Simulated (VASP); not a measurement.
**Cr: single point with LDA**

Cr:

```
CELL_PARAMETERS angstrom
-2.74450 2.74504 1.14984
2.74504 -2.74450 1.14984
1.67743 1.67743 -1.14883
ATOMIC_POSITIONS crystal
Cr 0.00002 0.99998 0.00000
Cr 0.74998 0.25002 0.50000
```

| Property | Result |
| --- | --- |
| Program | VASP 6.6.1 |
| Task | single point |
| Functional | LDA |
| Potentials or basis | VASP PAW LDA potentials, release 64 (Cr_pv) |
| Cutoff | 500 eV |
| k mesh | 17 × 17 × 15 |
| Occupations | fermi-dirac, width 0.1 eV |
| Spin | no spin polarisation |

The pressure is 12.7 GPa and the band gap on the k mesh is zero (bands 12 and 13 overlap by 1.23 eV).

Stress tensor (GPa, compression positive):
```
12.67 -0.42 -0.04
-0.42 12.67 -0.04
-0.04 -0.04 12.83
```

Levels at points of the mesh, in eV from the Fermi level:
```
           k point  band 9  band 10  band 11  band 12  band 13  band 14  band 15  band 16
(0.00, 0.00, 0.00)   -2.02    -1.79    -0.93     0.42     0.81     0.82     1.71     1.75
```

Run time: 12 min on 1 thread of Intel Xeon 8259CL (shared host), peak memory 0.44 GiB.

Caveat: the cell stands under pressure; the run has no spin polarisation. Spin polarisation is off, so any magnetic state and its effect on volume and gap are missing.
